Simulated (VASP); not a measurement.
# TaRu5 in VASP: single point with PBE

Aim: the single point of TaRu5 with PBE.

Program: VASP 6.6.1. These are calculated values, not measurements. Logs are shortened: lines on timing, memory, paths and dates and some standing lists are left out, and cuts for length are marked.

**1. The cell of the first run**

The typed cell holds 12 atoms: a = 4.371 Å, b = 4.790 Å, c = 8.301 Å, α = 90.01°, β = 90.00°, γ = 90.00°.

**2. Single point, PBE**

INCAR reads:

```
  ALGO = Fast
  EDIFF = 1E-7
  ENCUT = 520
  GGA = PE
  ISIF = 2
  ISMEAR = 0
  LASPH = True
  LCHARG = False
  LREAL = False
  LWAVE = False
  NBANDS = 93
  NELM = 60
  PREC = Accurate
  SIGMA = 0.2
```

KPOINTS reads:

```
k-points
0
Gamma
  6 4 4
```

POSCAR reads:

```
TaRu5
1.0
    0.0000177426     -0.0000013526      4.3709513561
    4.7896654709     -0.0002574960     -0.0000091030
   -0.0004639682      8.3006109840     -0.0000139937
Ta Ru
2 10
Direct
    0.5000092986      0.0003156674      0.0000370453
    0.4999887170      0.5004173527      0.4999606166
    0.0001226307      0.6723447041      0.3273328736
   -0.0000870395      0.1723514451      0.8273711628
    0.0000071627      0.6542835910     -0.0000329742
   -0.0000412287      0.1542280266      0.4999927710
    0.0000226870      0.1723379373      0.1726794091
   -0.0000198034      0.6723400445      0.6727013568
    0.4999701004      0.0003597251      0.3337457941
    0.5000053457      0.5002772414      0.8337443034
    0.5000094503      0.5003736673      0.1661931402
    0.5000126790      0.0003705976      0.6662745014
```

Potentials or basis: VASP PAW PBE potentials, release 64 (Ta_pv, Ru_pv).

On the command line:

```
$ cat potpaw_PBE.64/Ta_pv/POTCAR potpaw_PBE.64/Ru_pv/POTCAR > POTCAR
$ mpirun -np 1 vasp_std > vasp.out
```

OUTCAR:

```text
EDIFF = 1E-7
   ENCUT = 520
   GGA = PE
   ISIF = 2
   ISMEAR = 0
   LASPH = True
   LREAL = False
   NELM = 60
   PREC = Accurate

 ion  position               nearest neighbor table
   1  0.500  0.000  0.000-   4 2.74   7 2.74   7 2.74   4 2.74   5 2.74   5 2.74  11 2.76  11 2.76
                            10 2.76  10 2.76   9 2.77  12 2.77
   2  0.500  0.500  0.500-   3 2.74   8 2.74   8 2.74   3 2.74   6 2.74   6 2.74   9 2.76  12 2.76
                             9 2.76  12 2.76  11 2.77  10 2.77
   3  0.000  0.672  0.327-  11 2.69   9 2.69  11 2.69   9 2.69   6 2.72   7 2.72   7 2.72   5 2.72
                             2 2.74   2 2.74   6 2.87   8 2.87
   4  1.000  0.172  0.827-  12 2.69  10 2.69  12 2.69  10 2.69   5 2.72   8 2.72   8 2.72   6 2.72
                             1 2.74   1 2.74   5 2.87   7 2.87
   5  0.000  0.654  1.000-  11 2.69  11 2.69  10 2.69  10 2.69   4 2.72   7 2.72   8 2.72   3 2.72
                             1 2.74   1 2.74   4 2.87   7 2.87
   6  1.000  0.154  0.500-   9 2.69  12 2.69   9 2.69  12 2.69   3 2.72   8 2.72   7 2.72   4 2.72
                             2 2.74   2 2.74   8 2.87   3 2.87
   7  0.000  0.172  0.173-   9 2.69   9 2.69  11 2.69  11 2.69   3 2.72   3 2.72   5 2.72   6 2.72
                             1 2.74   1 2.74   5 2.87   4 2.87
   8  1.000  0.672  0.673-  10 2.69  10 2.69  12 2.69  12 2.69   4 2.72   6 2.72   4 2.72   5 2.72
                             2 2.74   2 2.74   6 2.87   3 2.87
   9  0.500  0.000  0.334-   6 2.69   6 2.69   7 2.69   7 2.69   3 2.69   3 2.69  12 2.76   2 2.76
                             2 2.76  11 2.77  11 2.77   1 2.77
  10  0.500  0.500  0.834-   5 2.69   5 2.69   8 2.69   8 2.69   4 2.69   4 2.69  11 2.76   1 2.76
                             1 2.76  12 2.77  12 2.77   2 2.77
  11  0.500  0.500  0.166-   5 2.69   5 2.69   3 2.69   3 2.69   7 2.69   7 2.69  10 2.76   1 2.76
                             1 2.76   9 2.77   9 2.77   2 2.77
  12  0.500  0.000  0.666-   6 2.69   6 2.69   4 2.69   4 2.69   8 2.69   8 2.69   9 2.76   2 2.76
                             2 2.76  10 2.77  10 2.77   1 2.77

  LATTYP: Found a simple monoclinic cell.
 ALAT       =     4.7896654778
 B/A-ratio  =     0.9125796731
 C/A-ratio  =     1.7330252051
 COS(beta)  =    -0.0001096564

  Lattice vectors:

 A1 = (   4.7896654709,  -0.0002574960,  -0.0000091030)
 A2 = (  -0.0000177426,   0.0000013526,  -4.3709513561)
 A3 = (  -0.0004639682,   8.3006109840,  -0.0000139937)

Analysis of symmetry for initial positions (statically):
=====================================================================
 Subroutine PRICEL returns:
 Original cell was already a primitive cell.

 Routine SETGRP: Setting up the symmetry group for a
 simple monoclinic supercell.

 Subroutine GETGRP returns: Found  1 space group operations
 (whereof  1 operations were pure point group operations)
 out of a pool of  4 trial point group operations.

The static configuration has the point symmetry C_1 .

Analysis of symmetry for dynamics (positions and initial velocities):
=====================================================================
 Subroutine PRICEL returns:
 Original cell was already a primitive cell.

 Routine SETGRP: Setting up the symmetry group for a
 simple monoclinic supercell.

 Subroutine GETGRP returns: Found  1 space group operations
 (whereof  1 operations were pure point group operations)
 out of a pool of  4 trial point group operations.

The dynamic configuration has the point symmetry C_1 .

 Subroutine INISYM returns: Found  1 space group operations
 (whereof  1 operations are pure point group operations),
 and found     1 'primitive' translations

----------------------------------------------------------------------------------------

                                     Primitive cell

  volume of cell :     173.7766

  direct lattice vectors                    reciprocal lattice vectors
     0.000017743 -0.000001353  4.370951356     0.000000435  0.000000386  0.228783145
     4.789665471 -0.000257496 -0.000009103     0.208782849  0.000011670 -0.000000847
    -0.000463968  8.300610984 -0.000013994     0.000006477  0.120473060  0.000000037

  length of vectors
     4.370951356  4.789665478  8.300610997     0.228783145  0.208782849  0.120473060

  position of ions in fractional coordinates (direct lattice)
     0.500009299  0.000315667  0.000037045
     0.499988717  0.500417353  0.499960617
     0.000122631  0.672344704  0.327332874
[... 38 lines left out ...]
     0.000001619  0.030118265  0.000000009     0.000000000  0.000000000  0.250000000

  Length of vectors
     0.038130524  0.052195712  0.030118265

  Shift w.r.t. Gamma in fractional coordinates (k-lattice)
     0.000000000  0.000000000  0.000000000

 Subroutine IBZKPT returns following result:
 ===========================================

 Found     52 irreducible k-points:

 Following reciprocal coordinates:
            Coordinates               Weight
  0.000000  0.000000  0.000000      1.000000
  0.166667  0.000000 -0.000000      2.000000
  0.333333  0.000000 -0.000000      2.000000
  0.500000  0.000000 -0.000000      1.000000
  0.000000  0.250000 -0.000000      2.000000
  0.166667  0.250000 -0.000000      2.000000
[... 16 lines left out ...]
  0.166667 -0.250000 -0.250000      2.000000
  0.333333  0.250000  0.250000      2.000000
 [... further k-points ...]
   k-points           NKPTS =     52   k-points in BZ     NKDIM =     52   number of bands    NBANDS=     93
   number of dos      NEDOS =    301   number of ions     NIONS =     12
   total plane-waves  NPLWV =  82944
   dimension x,y,z NGX =    36 NGY =   36 NGZ =   64
   dimension x,y,z NGXF=    72 NGYF=   72 NGZF=  128
   ions per type =               2  10
   NGX,Y,Z   is equivalent  to a cutoff of  13.69, 12.50, 12.82 a.u.
   NGXF,Y,Z  is equivalent  to a cutoff of  27.38, 24.99, 25.64 a.u.
 SYSTEM =  unknown system
   PREC   = accura    normal or accurate (medium, high low for compatibility)
   ISTART =      0    job   : 0-new  1-cont  2-samecut
   ICHARG =      2    charge: 1-file 2-atom 10-const
   ISPIN  =      1    spin polarized calculation?
   LNONCOLLINEAR =      F non collinear calculations
   LSORBIT =      F    spin-orbit coupling
   LASPH  =      T    aspherical Exc in radial PAW
   ENCUT  =  520.0 eV  38.22 Ry    6.18 a.u.   8.13  8.91 15.43*2*pi/ulx,y,z
   NELM   =     60;   NELMIN=  2; NELMDL= -5     # of ELM steps
   EDIFF  = 0.1E-06   stopping-criterion for ELM
   LREAL  =      F    real-space projection
   EDIFFG = 0.1E-05   stopping-criterion for IOM
   NSW    =      0    number of steps for IOM
   IBRION =     -1    ionic relax: 0-MD 1-quasi-New 2-CG
   NFREE  =      0    steps in history (QN), initial steepest desc. (CG)
   ISIF   =      2    stress and relaxation
   ISYM   =      2    0-nonsym 1-usesym 2-fastsym
   POTIM  = 0.5000    time-step for ionic-motion
   TEBEG  =    0.0;   TEEND  =   0.0 temperature during run
   PSTRESS=    0.0 pullay stress
   NELECT =     162.0000    total number of electrons
   NUPDOWN=      -1.0000    fix difference up-down
   EMIN   =  10.00;   EMAX   =-10.00  energy-range for DOS
   EFERMI =   0.00;   METHOD = LEGACY
   ISMEAR =     0;   SIGMA  =   0.20  broadening in eV -4-tet -1-fermi 0-gaus
   EFERMI_NEDOS =   21; number of points for ismear=-14 and -15
   IALGO  =     68    algorithm
   IMIX   =      4    mixing-type and parameters
     AMIX     =   0.40;   BMIX     =  1.00
     AMIX_MAG =   1.60;   BMIX_MAG =  1.00
  volume/ion in A,a.u.               =      14.48        97.73
  Fermi-wavevector in a.u.,A,eV,Ry     =   1.599249  3.022142 34.798226  2.557597
  Thomas-Fermi vector in A             =   2.696572
   LORBIT       =      0    0 simple, 1 ext, 2 COOP (PROOUT), +10 PAW based schemes
   GGA     = PE    functional components
   LHFCALC =     F    Hartree Fock is set to
   AEXX    =    0.0000 exact exchange contribution
   IVDW    =     0    specifies the selected vdW correction
   LEPSILON=     F    determine dielectric tensor
   LRPA    =     F    only Hartree local field effects (RPA)
 non-spin polarized calculation
 RMM-DIIS sequential band-by-band and
 Gauss-broadening in eV      SIGMA  =   0.20
  energy-cutoff  :      520.00
  volume of cell :      173.78
 maximum number of plane-waves:      4712
 NGX is ok and might be reduce to    36
   NGX = 17   NGY = 17   NGZ = 31

 number of electron     162.0000015 magnetization

 Free energy of the ion-electron system (eV)
  ---------------------------------------------------
  ext. energy  EPLUGINS =         0.00000000
  ---------------------------------------------------
  free energy    TOTEN  =      -117.25899753 eV

  energy without entropy =     -117.01315183  energy(sigma->0) =     -117.13607468

 E-fermi :  10.9681     XC(G=0): -13.7308

 val. band max:       10.9672168938   @ k =   0.5000   0.0000   0.2500
 cond. band min:      10.9701020373   @ k =   0.0000   0.5000  -0.0000
 fundamental gap:      0.0028851435
 Fermi energy:        10.9681336945

 k-point     1 :       0.0000    0.0000    0.0000
  band No.  band energies     occupation
      1     -32.1248      2.00000
      2     -32.0096      2.00000
      3     -31.9934      2.00000
      4     -31.9021      2.00000
      5     -31.9002      2.00000
      6     -31.8986      2.00000
[... 2293 lines left out ...]
     92      13.1540      0.00000
     93      13.1855      0.00000

 [... further k-points ...]

------------------------ aborting loop because EDIFF is reached ----------------------------------------

  FORCE on cell =-STRESS in cart. coord.  units (eV):
  Direction    XX          YY          ZZ          XY          YZ          ZX
  --------------------------------------------------------------------------------------
  -------------------------------------------------------------------------------------
  Total       -0.0189299      0.0170719      0.0215010      0.0183124      0.0004010     -0.0004229
  in kB       -0.1745294      0.1573988      0.1982343      0.1688356      0.0036970     -0.0038989
  external PRESSURE =       0.0603679 kB  Pullay stress =       0.0000000 kB

 VOLUME and BASIS-vectors are now :
 -----------------------------------------------------------------------------
  energy-cutoff  :      520.00
  volume of cell :      173.78
      direct lattice vectors                 reciprocal lattice vectors
     0.000017743 -0.000001353  4.370951356     0.000000435  0.000000386  0.228783145
     4.789665471 -0.000257496 -0.000009103     0.208782849  0.000011670 -0.000000847
    -0.000463968  8.300610984 -0.000013994     0.000006477  0.120473060  0.000000037

 POSITION                                       TOTAL-FORCE (eV/Angst)
 -----------------------------------------------------------------------------------
      0.00152      0.00031      2.18552         0.000251     -0.003011     -0.001146
      2.39661      4.14985      2.18541        -0.003933      0.002270      0.001276
      3.22015      2.71689      0.00053         0.004998     -0.008568     -0.005990
      0.82514      6.86764      4.37056         0.002861     -0.010043      0.004069
      3.13334      8.30017      0.00001        -0.009923      0.003391     -0.000116
      0.73849      4.15020      4.37076        -0.005948      0.002958      0.001902
      0.82536      1.43330      0.00010         0.004820      0.006324     -0.000617
      3.21999      5.58366      4.37085         0.003976      0.003130      0.000443
      0.00158      2.77029      2.18534         0.000959      0.001461      0.002097
      2.39578      6.92046      2.18548         0.003741     -0.001223     -0.000829
      2.39655      1.37938      2.18551        -0.001099      0.004328      0.000977
      0.00147      5.53048      2.18552        -0.000702     -0.001018     -0.002068
 -----------------------------------------------------------------------------------
    total drift:                                0.000331     -0.000001      0.000003

  FREE ENERGIE OF THE ION-ELECTRON SYSTEM (eV)
  ---------------------------------------------------
  free  energy   TOTEN  =      -117.2589975316 eV

  energy  without entropy=     -117.0131518304  energy(sigma->0) =     -117.13607468
```

Run time: 11 min. Hardware: 1 thread of Intel Xeon 6975P-C (Granite Rapids), shared host; peak memory 0.68 GiB.

What came out:

```
Free energy            : -117.2590 eV
Pressure               : 0.0 GPa
Largest force          : 0.012 eV/Å
Band gap on the k mesh : zero (bands 81 and 82 overlap by 1.10 eV)
```

Forces on the atoms (eV/Å):
```
Ta   0.000 -0.003 -0.001
Ta  -0.004  0.002  0.001
Ru   0.005 -0.009 -0.006
Ru   0.003 -0.010  0.004
Ru  -0.010  0.003  0.000
Ru  -0.006  0.003  0.002
Ru   0.005  0.006 -0.001
Ru   0.004  0.003  0.000
Ru   0.001  0.001  0.002
Ru   0.004 -0.001 -0.001
Ru  -0.001  0.004  0.001
Ru  -0.001 -0.001 -0.002
```

Caveat: spin-orbit coupling is left out, which moves the levels of the heavy elements.
